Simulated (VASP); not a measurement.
A run of VASP 6.6.1 is set up as follows.

File POSCAR:

```
ZrS2
1.0
    3.5274231216      0.0000000000      0.0000000000
   -1.7637115608      3.0548380332      0.0000000000
    0.0000000000      0.0000000000      5.9612425643
Zr S
1 2
Direct
    0.0000000000      0.0000000000      0.0000000000
    0.3333333333      0.6666666667      0.2531680491
    0.6666666667      0.3333333333      0.7468319509
```

INCAR.step1

```
ALGO     = Normal         # electronic algorithm
EDIFF    = 1E-5           # SCF threshold, eV
ENCUT    = 550            # plane-wave cutoff, eV
GGA      = PE             # functional
GGA_COMPAT= False        
ISMEAR   = -1             # smearing method
LASPH    = True           # aspherical terms in the spheres
LCHARG   = False          # write CHGCAR
LMAXMIX  = 4              # l up to which the mixer works
LREAL    = False          # projectors in reciprocal space
LSORBIT  = True           # spin-orbit coupling
LWAVE    = True           # write WAVECAR
MAGMOM   = 0 0 0 0 0 0 0 0 0 # initial moments
NBANDS   = 37             # bands
NELM     = 200            # most SCF steps
PREC     = Accurate       # precision mode
SIGMA    = 0.02           # smearing width, eV
```

File INCAR.step2:

```
ALGO     = Normal         # electronic algorithm
EDIFF    = 1E-6           # SCF threshold, eV
ENCUT    = 550            # plane-wave cutoff, eV
GGA_COMPAT= False        
ISIF     = 2              # what is computed and relaxed
ISMEAR   = -1             # smearing method
ISTART   = 1            
LASPH    = True           # aspherical terms in the spheres
LCHARG   = True           # write CHGCAR
LMAXMIX  = 4              # l up to which the mixer works
LMIXTAU  = True         
LORBIT   = 11             # projections on sites
LORBMOM  = True         
LREAL    = False          # projectors in reciprocal space
LSORBIT  = True           # spin-orbit coupling
LVHAR    = True         
LWAVE    = False          # write WAVECAR
MAGMOM   = 0 0 0 0 0 0 0 0 0 # initial moments
METAGGA  = R2SCAN         # meta-GGA
NBANDS   = 37             # bands
NELM     = 200            # most SCF steps
PREC     = Accurate       # precision mode
SIGMA    = 0.02           # smearing width, eV
```

File KPOINTS:

```
k-points
0
Gamma
  12 12 4
```

Potentials or basis: VASP PAW PBE potentials, release 64 (Zr_sv, S).

Launch:

```sh
$ cat potpaw_PBE.64/Zr_sv/POTCAR potpaw_PBE.64/S/POTCAR > POTCAR
$ cp INCAR.step1 INCAR
$ mpirun -np 1 vasp_ncl > vasp.out
$ cp INCAR.step2 INCAR
$ mpirun -np 1 vasp_ncl > vasp.out
```

(1) What does it give for the pressure?

(2) Estimate the net moment.

(3) What does it give for the largest force?

Results:

(1) 6.1 GPa.

(2) 0.00 μB per cell.

(3) 0.043 eV/Å.

Caveat: the cell differs from its parent crystal (epitaxial xy strain -4.0%); the stress differs along the axes, from 1 to 9 GPa; the PAW data sets were made with another functional, which shifts forces and pressure a little.

Run time: a run of the r2SCAN single point with spin-orbit coupling behind this (3 atoms in its input) took 25 min of wall time on one MPI rank of Intel Xeon Platinum 8488C (Sapphire Rapids). The host was shared with other jobs, which can slow a run.
